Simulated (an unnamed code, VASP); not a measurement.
## ZnS in VASP and in the unnamed code

```xyz
8
Lattice="6.6024 0.0000 0.0000 0.0000 6.6024 0.0000 0.0000 0.0000 3.6429" Properties=species:S:1:pos:R:3 pbc="T T T"
Zn    4.4169    4.4169    1.8215
Zn    1.1157    5.4866    0.9107
Zn    2.1855    2.1855    0.0000
Zn    5.4866    1.1157    2.7322
S     5.4862    5.4862    0.0000
S     2.1850    4.4174    2.7322
S     1.1162    1.1162    1.8215
S     4.4174    2.1850    0.9107
```

Alike in both runs: functional PBE; k mesh 4 × 4 × 6; occupations gaussian, width 0.1 eV; no spin polarisation.

The unnamed code relaxed the structure, and its values are those at the end. VASP's run is a single point on that final structure, the one shown.

|  | VASP | unnamed code |
| --- | --- | --- |
| version | VASP 6.6.1 | unnamed code |
| potentials or method | VASP PAW PBE potentials, release 64 (Zn, S) | scalar-relativistic, plane waves, PAW |
| plane-wave cutoff (eV) | 520 | 420 |
| valence electrons in the cell | 72 | 72 |

The unnamed code gave:

| Quantity | Value |
| --- | --- |
| gap on the k mesh at the Fermi level (eV) | 1.58 |
| least direct gap on the mesh (eV) | 1.75 |
| pressure (GPa) | 0.2 |

Question: Which values does VASP return?

Answer: gap on the k mesh at the Fermi level (eV): 1.58; least direct gap on the mesh (eV): 1.76; pressure (GPa): 0.3.

With one functional, cell and mesh, what is left measures potentials, basis and numerics.

Run times:

|  | VASP | unnamed code |
| --- | --- | --- |
| wall time | not given | 110 s |
| run on | 1 core | 1 thread |
| processor | Intel Xeon Platinum 8259CL (Skylake/Cascade Lake) | Arm Neoverse V1 |
| launch command | `mpirun -np 1 vasp_std > vasp.out` | `dft run input.yaml --threads 1 --pin off --max-ram 2560MiB --backend cpu --events-out ev --progress --plain --runs-dir out` |

Each time is that of a single run on a host shared with other jobs, which can slow it. The unnamed code's time covers its whole relaxation, of 6 steps. The unnamed code was a development build. These times show the scale of the cost.
